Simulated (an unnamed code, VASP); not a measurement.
## KOs3: VASP beside the unnamed code

File INCAR:

```
SYSTEM = KOs3
PREC = Accurate
ENCUT = 600
EDIFF = 1E-7
ISMEAR = 0
SIGMA = 0.1
LREAL = .FALSE.
LASPH = .TRUE.
NELM = 80
ALGO = Fast
ISIF = 3
LWAVE = .FALSE.
LCHARG = .FALSE.
GGA = PE
IBRION = 2
NSW = 100
EDIFFG = -0.01
```

The input KPOINTS:

```
Automatic mesh
0
G
  12 12 12
  0 0 0
```

The input POSCAR:

```
KOs3
1.0
    0.0000000000      3.1871578959      3.1871578959
    3.1871578959      0.0000000000      3.1871578959
    3.1871578959      3.1871578959      0.0000000000
K Os
1 3
Direct
    0.0000000000      0.0000000000      0.0000000000
    0.5000000000      0.5000000000      0.5000000000
    0.7500000000      0.7500000000      0.7500000000
    0.2500000000      0.2500000000      0.2500000000
```

Input for the unnamed code:

```yaml
crystal:
  lattice:
    - [0.0, 3.1871578959, 3.1871578959]
    - [3.1871578959, 0.0, 3.1871578959]
    - [3.1871578959, 3.1871578959, 0.0]
  atoms:
    - { symbol: K, position: [0.0, 0.0, 0.0] }
    - { symbol: Os, position: [0.5, 0.5, 0.5] }
    - { symbol: Os, position: [0.75, 0.75, 0.75] }
    - { symbol: Os, position: [0.25, 0.25, 0.25] }
basis:
  ecutwfc: 420
kpoints:
  mp_grid: { grid: [12, 12, 12] }
hamiltonian:
  xc: pbe
scf:
  occupations: { method: gaussian, width: 0.1 }
output:
  forces: true
  stress: true
  eigenvalues: true
relax:
  adjacent_minimum: "off"
  f_tol: 0.01
  max_steps: 80
  cell: { stress_tol: 0.05 }
```

Alike in both runs: task relaxation of cell and atoms; functional PBE; k mesh 12 × 12 × 12; occupations gaussian, width 0.1 eV; no spin polarisation.

|  | VASP | unnamed code |
| --- | --- | --- |
| version | VASP 6.6.1 | unnamed code |
| potentials or method | VASP PAW PBE potentials, release 64 (K_sv, Os) | scalar-relativistic, plane waves, PAW |
| plane-wave cutoff (eV) | 600 | 420 |
| valence electrons in the cell | 33 | 57 |

The unnamed code gave:

- gap on the k mesh at the Fermi level, each at its own relaxed structure (eV): none
- relaxed volume (Å³/atom): 16.22
- relaxed length of the cell vector where the two differ most in proportion (Å): 4.510

Which values does VASP return?

gap on the k mesh at the Fermi level, each at its own relaxed structure (eV): none; relaxed volume (Å³/atom): 16.27; relaxed length of the cell vector where the two differ most in proportion (Å): 4.515.

A gap of «none» marks a metal or a gap that the smearing closes. VASP's potentials hold 33 valence electrons a cell and the unnamed code's 57, so a difference there can come from the potentials and not from the codes.

Spin-orbit coupling is off throughout.

Run times:

|  | VASP | unnamed code |
| --- | --- | --- |
| wall time | not given | 18 s |
| run on | 1 core | 1 thread |
| processor | Intel Xeon 6975P-C (Granite Rapids) | Intel Xeon 6975P-C (Granite Rapids) |
| launch command | `mpirun -np 1 vasp_std > vasp.out` | `dft run input.yaml --threads 1 --pin off --max-ram 2560MiB --backend cpu --events-out ev --progress --plain --runs-dir out` |

Each run was timed once on a shared host, so it is rough. The unnamed code's time covers its whole relaxation, of 4 steps. The unnamed code was a development build.
